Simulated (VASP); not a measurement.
# Ga2SbN3 (Cmc2_1) in VASP: single point with r2SCAN

Aim: the single point of Ga2SbN3 with r2SCAN.

All numbers are computed with VASP 6.6.1; they aren't measurements. Logs are shortened: lines on timing, memory, paths and dates and some standing lists are left out, and cuts for length are marked.

## 1. The cell of the first run

Symmetry: Cmc2_1, No. 36, orthorhombic system. Conventional cell: a = 10.384 Å, b = 5.776 Å, c = 5.551 Å, α = 90.00°, β = 90.00°, γ = 90.00°. Within 2.6 Å of Ga (site symmetry 1) lie 4 N at 1.94 to 2.04 Å. Within 2.9 Å of Sb (site symmetry m) lie 4 N at 2.22 to 2.31 Å. Within 2.6 Å of N (site symmetry 1) lie 3 Ga at 1.94 to 1.96 Å and 1 Sb at 2.31 Å. Within 2.7 Å of N (site symmetry m) lie 2 Ga at 2.04 Å and 2 Sb at 2.22 to 2.27 Å.

## 2. Single point, r2SCAN

Input file POSCAR:

```
Ga2SbN3
1.0
    5.1921710147     -2.8878357987      0.0000000000
    5.1921710147      2.8878357987      0.0000000000
    0.0000000000      0.0000000000      5.5509486264
Ga Sb N
4 2 6
Direct
    0.4956574866      0.1516666476      0.0023900618
    0.1516666476      0.4956574866      0.5023900618
    0.5043425134      0.8483333524      0.5023900618
    0.8483333524      0.5043425134      0.0023900618
    0.2031173508      0.7968826492      0.0568692055
    0.7968826492      0.2031173508      0.5568692055
    0.1729422865      0.4350738241      0.1550495773
    0.5649261759      0.8270577135      0.1550495773
    0.8226519917      0.1773480083      0.9550515164
    0.4350738241      0.1729422865      0.6550495773
    0.8270577135      0.5649261759      0.6550495773
    0.1773480083      0.8226519917      0.4550515164
```

Input file INCAR.step1:

```
SYSTEM = Ga2SbN3
  PREC = Accurate
  ENCUT = 520
  ISMEAR = 0
  SIGMA = 0.02
  LREAL = .False.
  LASPH = .True.
  NELM = 60
  NBANDS = 58
  GGA = PE
  ALGO = Normal
  EDIFF = 1E-4
  LWAVE = .True.
  LCHARG = .False.
```

Input file INCAR.step2:

```
SYSTEM = Ga2SbN3
  PREC = Accurate
  ENCUT = 520
  EDIFF = 1E-6
  ISMEAR = 0
  SIGMA = 0.02
  LREAL = .False.
  LASPH = .True.
  NELM = 60
  ALGO = Normal
  ISIF = 2
  LWAVE = .False.
  LCHARG = .False.
  METAGGA = R2SCAN
  LMIXTAU = .True.
  NBANDS = 58
  ISTART = 1
```

Input file KPOINTS:

```
Automatic mesh
0
Gamma
  6 6 6
  0 0 0
```

Potentials or basis: VASP PAW PBE potentials, release 64 (Ga_d, Sb, N).

Run with:

```sh
$ cat potpaw_PBE.64/Ga_d/POTCAR potpaw_PBE.64/Sb/POTCAR potpaw_PBE.64/N/POTCAR > POTCAR
$ cp INCAR.step1 INCAR
$ mpirun -np 1 vasp_std > vasp.out
$ cp INCAR.step2 INCAR
$ mpirun -np 1 vasp_std > vasp.out
```

OUTCAR:

```text
SYSTEM = Ga2SbN3
   PREC = Accurate
   ENCUT = 520
   EDIFF = 1E-6
   ISMEAR = 0
   LREAL = .False.
   LASPH = .True.
   NELM = 60
   ISIF = 2
   METAGGA = R2SCAN
   ISTART = 1

 ion  position               nearest neighbor table
   1  0.496  0.152  0.002-   8 1.94  10 1.95   7 1.96   9 2.04   6 3.16   5 3.28
   2  0.152  0.496  0.502-  11 1.94   7 1.95  10 1.96  12 2.04   5 3.16   6 3.28
   3  0.504  0.848  0.502-  10 1.94   8 1.95  11 1.96  12 2.04   5 3.16   6 3.28
   4  0.848  0.504  0.002-   7 1.94  11 1.95   8 1.96   9 2.04   6 3.16   5 3.28
   5  0.203  0.797  0.057-  12 2.22   9 2.27   7 2.31   8 2.31   2 3.16   3 3.16   4 3.28   1 3.28
                             6 3.63   6 3.63
   6  0.797  0.203  0.557-   9 2.22  12 2.27  11 2.31  10 2.31   1 3.16   4 3.16   3 3.28   2 3.28
                             5 3.63   5 3.63
   7  0.173  0.435  0.155-   4 1.94   2 1.95   1 1.96   5 2.31
   8  0.565  0.827  0.155-   1 1.94   3 1.95   4 1.96   5 2.31
   9  0.823  0.177  0.955-   1 2.04   4 2.04   6 2.22   5 2.27
  10  0.435  0.173  0.655-   3 1.94   1 1.95   2 1.96   6 2.31
  11  0.827  0.565  0.655-   2 1.94   4 1.95   3 1.96   6 2.31
  12  0.177  0.823  0.455-   2 2.04   3 2.04   5 2.22   6 2.27

  LATTYP: Found a base centered orthorhombic cell.
 ALAT       =     5.7756715974
 B/A-ratio  =     1.7979453738
 C/A-ratio  =     0.9610914563

  Lattice vectors:

 A1 = (  -5.1921710147,  -2.8878357987,   0.0000000000)
 A2 = (   5.1921710147,  -2.8878357987,   0.0000000000)
 A3 = (   0.0000000000,   0.0000000000,   5.5509486264)

Analysis of symmetry for initial positions (statically):
=====================================================================
 Subroutine PRICEL returns:
 Original cell was already a primitive cell.

 Routine SETGRP: Setting up the symmetry group for a
 base centered orthorhombic supercell.

 Subroutine GETGRP returns: Found  4 space group operations
 (whereof  2 operations were pure point group operations)
 out of a pool of  8 trial point group operations.

The static configuration has the point symmetry C_1h.
 The point group associated with its full space group is C_2v.

Analysis of symmetry for dynamics (positions and initial velocities):
=====================================================================
 Subroutine PRICEL returns:
 Original cell was already a primitive cell.

 Routine SETGRP: Setting up the symmetry group for a
 base centered orthorhombic supercell.

 Subroutine GETGRP returns: Found  4 space group operations
 (whereof  2 operations were pure point group operations)
 out of a pool of  8 trial point group operations.

The dynamic configuration has the point symmetry C_1h.
 The point group associated with its full space group is C_2v.

 Subroutine INISYM returns: Found  4 space group operations
 (whereof  2 operations are pure point group operations),
 and found     1 'primitive' translations

----------------------------------------------------------------------------------------

                                     Primitive cell

  volume of cell :     166.4634

  direct lattice vectors                    reciprocal lattice vectors
     5.192171015 -2.887835799  0.000000000     0.096298831 -0.173140038  0.000000000
     5.192171015  2.887835799  0.000000000     0.096298831  0.173140038  0.000000000
     0.000000000  0.000000000  5.550948626     0.000000000  0.000000000  0.180149388

  length of vectors
     5.941231812  5.941231812  5.550948626     0.198118494  0.198118494  0.180149388

  position of ions in fractional coordinates (direct lattice)
     0.495657487  0.151666648  0.002390062
     0.151666648  0.495657487  0.502390062
     0.504342513  0.848333352  0.502390062
     0.848333352  0.504342513  0.002390062
     0.203117351  0.796882649  0.056869205
     0.796882649  0.203117351  0.556869205
     0.172942287  0.435073824  0.155049577
     0.564926176  0.827057713  0.155049577
     0.822651992  0.177348008  0.955051516
     0.435073824  0.172942287  0.655049577
     0.827057713  0.564926176  0.655049577
     0.177348008  0.822651992  0.455051516

  ion indices of the primitive-cell ions
   primitive index   ion index
                 1           1
                 2           2
                 3           3
                 4           4
                 5           5
                 6           6
                 7           7
                 8           8
                 9           9
                10          10
                11          11
                12          12

----------------------------------------------------------------------------------------

 KPOINTS: Automatic mesh

Automatic generation of k-mesh.
 Grid dimensions read from file:
 generate k-points for:    6    6    6

 Generating k-lattice:

  Cartesian coordinates                     Fractional coordinates (reciprocal lattice)
     0.016049805 -0.028856673  0.000000000     0.166666667  0.000000000  0.000000000
     0.016049805  0.028856673  0.000000000     0.000000000  0.166666667  0.000000000
     0.000000000  0.000000000  0.030024898     0.000000000  0.000000000  0.166666667

  Length of vectors
     0.033019749  0.033019749  0.030024898

  Shift w.r.t. Gamma in fractional coordinates (k-lattice)
     0.000000000  0.000000000  0.000000000

 Subroutine IBZKPT returns following result:
 ===========================================

 Found     52 irreducible k-points:

 Following reciprocal coordinates:
            Coordinates               Weight
  0.000000  0.000000  0.000000      1.000000
  0.166667  0.000000  0.000000      4.000000
  0.333333  0.000000  0.000000      4.000000
  0.500000  0.000000  0.000000      2.000000
  0.166667  0.166667  0.000000      2.000000
  0.333333  0.166667  0.000000      4.000000
[... 16 lines left out ...]
  0.333333  0.333333  0.166667      4.000000
  0.500000  0.333333  0.166667      8.000000
 [... further k-points ...]
   k-points           NKPTS =     52   k-points in BZ     NKDIM =     52   number of bands    NBANDS=     58
   number of dos      NEDOS =    301   number of ions     NIONS =     12
   total plane-waves  NPLWV =  96768
   dimension x,y,z NGX =    48 NGY =   48 NGZ =   42
   dimension x,y,z NGXF=    96 NGYF=   96 NGZF=   84
   ions per type =               4   2   6
   NGX,Y,Z   is equivalent  to a cutoff of  13.43, 13.43, 12.58 a.u.
   NGXF,Y,Z  is equivalent  to a cutoff of  26.86, 26.86, 25.16 a.u.
 SYSTEM =  Ga2SbN3
   PREC   = accura    normal or accurate (medium, high low for compatibility)
   ISTART =      1    job   : 0-new  1-cont  2-samecut
   ICHARG =      0    charge: 1-file 2-atom 10-const
   ISPIN  =      1    spin polarized calculation?
   LNONCOLLINEAR =      F non collinear calculations
   LSORBIT =      F    spin-orbit coupling
   LASPH  =      T    aspherical Exc in radial PAW
   ENCUT  =  520.0 eV  38.22 Ry    6.18 a.u.  11.05 11.05 10.32*2*pi/ulx,y,z
   NELM   =     60;   NELMIN=  2; NELMDL=  0     # of ELM steps
   EDIFF  = 0.1E-05   stopping-criterion for ELM
   LREAL  =      F    real-space projection
   EDIFFG = 0.1E-04   stopping-criterion for IOM
   NSW    =      0    number of steps for IOM
   IBRION =     -1    ionic relax: 0-MD 1-quasi-New 2-CG
   NFREE  =      0    steps in history (QN), initial steepest desc. (CG)
   ISIF   =      2    stress and relaxation
   ISYM   =      2    0-nonsym 1-usesym 2-fastsym
   POTIM  = 0.5000    time-step for ionic-motion
   TEBEG  =    0.0;   TEEND  =   0.0 temperature during run
   PSTRESS=    0.0 pullay stress
   NELECT =      92.0000    total number of electrons
   NUPDOWN=      -1.0000    fix difference up-down
   EMIN   =  10.00;   EMAX   =-10.00  energy-range for DOS
   EFERMI =   0.00;   METHOD = LEGACY
   ISMEAR =     0;   SIGMA  =   0.02  broadening in eV -4-tet -1-fermi 0-gaus
   EFERMI_NEDOS =   21; number of points for ismear=-14 and -15
   IALGO  =     38    algorithm
   IMIX   =      4    mixing-type and parameters
     AMIX     =   0.40;   BMIX     =  1.00
     AMIX_MAG =   1.60;   BMIX_MAG =  1.00
  volume/ion in A,a.u.               =      13.87        93.61
  Fermi-wavevector in a.u.,A,eV,Ry     =   1.343480  2.538809 24.557680  1.804939
  Thomas-Fermi vector in A             =   2.471551
   LORBIT       =      0    0 simple, 1 ext, 2 COOP (PROOUT), +10 PAW based schemes
   METAGGA = R2SCAN    functional components
   LHFCALC =     F    Hartree Fock is set to
   AEXX    =    0.0000 exact exchange contribution
   IVDW    =     0    specifies the selected vdW correction
   LEPSILON=     F    determine dielectric tensor
   LRPA    =     F    only Hartree local field effects (RPA)
 non-spin polarized calculation
 Gauss-broadening in eV      SIGMA  =   0.02
  energy-cutoff  :      520.00
  volume of cell :      166.46
 maximum number of plane-waves:      4506
 NGX is ok and might be reduce to    48

 number of electron      92.0000002 magnetization

 Free energy of the ion-electron system (eV)
  ---------------------------------------------------
  ext. energy  EPLUGINS =         0.00000000
  ---------------------------------------------------
  free energy    TOTEN  =      -153.35873441 eV

  energy without entropy =     -153.35873441  energy(sigma->0) =     -153.35873441

 E-fermi :   6.1965     XC(G=0): -11.6426

 val. band max:        6.1126154416   @ k =   0.5000   0.0000   0.0000
 cond. band min:       7.8804303632   @ k =  -0.3333   0.1667   0.3333
 fundamental gap:      1.7678149216
 Fermi energy:         6.1964718663

 k-point     1 :       0.0000    0.0000    0.0000
  band No.  band energies     occupation
      1     -11.2180      2.00000
      2     -10.1722      2.00000
      3     -10.0625      2.00000
      4     -10.0299      2.00000
      5      -9.8150      2.00000
      6      -9.6561      2.00000
[... 1453 lines left out ...]
     57      12.8772      0.00000
     58      13.3254      0.00000

 [... further k-points ...]

------------------------ aborting loop because EDIFF is reached ----------------------------------------

  FORCE on cell =-STRESS in cart. coord.  units (eV):
  Direction    XX          YY          ZZ          XY          YZ          ZX
  --------------------------------------------------------------------------------------
  -------------------------------------------------------------------------------------
  Total       -4.5076685     -4.5285985     -4.4928268      0.0000000      0.0000000      0.0000000
  in kB      -43.3854256    -43.5868731    -43.2425776      0.0000000      0.0000000      0.0000000
  external PRESSURE =     -43.4049587 kB  Pullay stress =       0.0000000 kB

 VOLUME and BASIS-vectors are now :
 -----------------------------------------------------------------------------
  energy-cutoff  :      520.00
  volume of cell :      166.46
      direct lattice vectors                 reciprocal lattice vectors
     5.192171015 -2.887835799  0.000000000     0.096298831 -0.173140038  0.000000000
     5.192171015  2.887835799  0.000000000     0.096298831  0.173140038  0.000000000
     0.000000000  0.000000000  5.550948626     0.000000000  0.000000000  0.180149388

 POSITION                                       TOTAL-FORCE (eV/Angst)
 -----------------------------------------------------------------------------------
      3.36102     -0.99339      0.01327        -0.051597      0.013085     -0.060610
      3.36102      0.99339      2.78874        -0.051597     -0.013085     -0.060610
      7.02332      0.99339      2.78874         0.051597     -0.013085     -0.060610
      7.02332     -0.99339      0.01327         0.051597      0.013085     -0.060610
      5.19217      1.71470      0.31568         0.000000      0.011394      0.218746
      5.19217     -1.71470      3.09115         0.000000     -0.011394      0.218746
      3.15692      0.75699      0.86067         0.013265      0.019108      0.016793
      7.22742      0.75699      0.86067        -0.013265      0.019108      0.016793
      5.19217     -1.86353      5.30144         0.000000     -0.025998     -0.131111
      3.15692     -0.75699      3.63615         0.013265     -0.019108      0.016793
      7.22742     -0.75699      3.63615        -0.013265     -0.019108      0.016793
      5.19217      1.86353      2.52597         0.000000      0.025998     -0.131111
 -----------------------------------------------------------------------------------
    total drift:                                0.000000      0.000000     -0.047189

  FREE ENERGIE OF THE ION-ELECTRON SYSTEM (eV)
  ---------------------------------------------------
  free  energy   TOTEN  =      -153.3587344122 eV

  energy  without entropy=     -153.3587344122  energy(sigma->0) =     -153.35873441
```

Wall time 41 min (1 thread of Oxide Virtual Turin-like, shared host); peak memory 0.56 GiB.

Results:

| Property | Result |
| --- | --- |
| Free energy | -153.3587 eV |
| Pressure | -4.3 GPa |
| Largest force | 0.219 eV/Å |
| Band gap on the k mesh | 1.77 eV (least direct gap 1.97 eV) |

Forces in eV/Å, atoms in the order of the input:
```
Ga  -0.052  0.013 -0.061
Ga  -0.052 -0.013 -0.061
Ga   0.052 -0.013 -0.061
Ga   0.052  0.013 -0.061
Sb   0.000  0.011  0.219
Sb   0.000 -0.011  0.219
N    0.013  0.019  0.017
N   -0.013  0.019  0.017
N    0.000 -0.026 -0.131
N    0.013 -0.019  0.017
N   -0.013 -0.019  0.017
N    0.000  0.026 -0.131
```

Caveat: the cell stands under tension; the PAW data sets were made with another functional, which shifts forces and pressure a little; spin-orbit coupling is left out, which moves the levels of the heavy elements. A k mesh can miss the band edges.
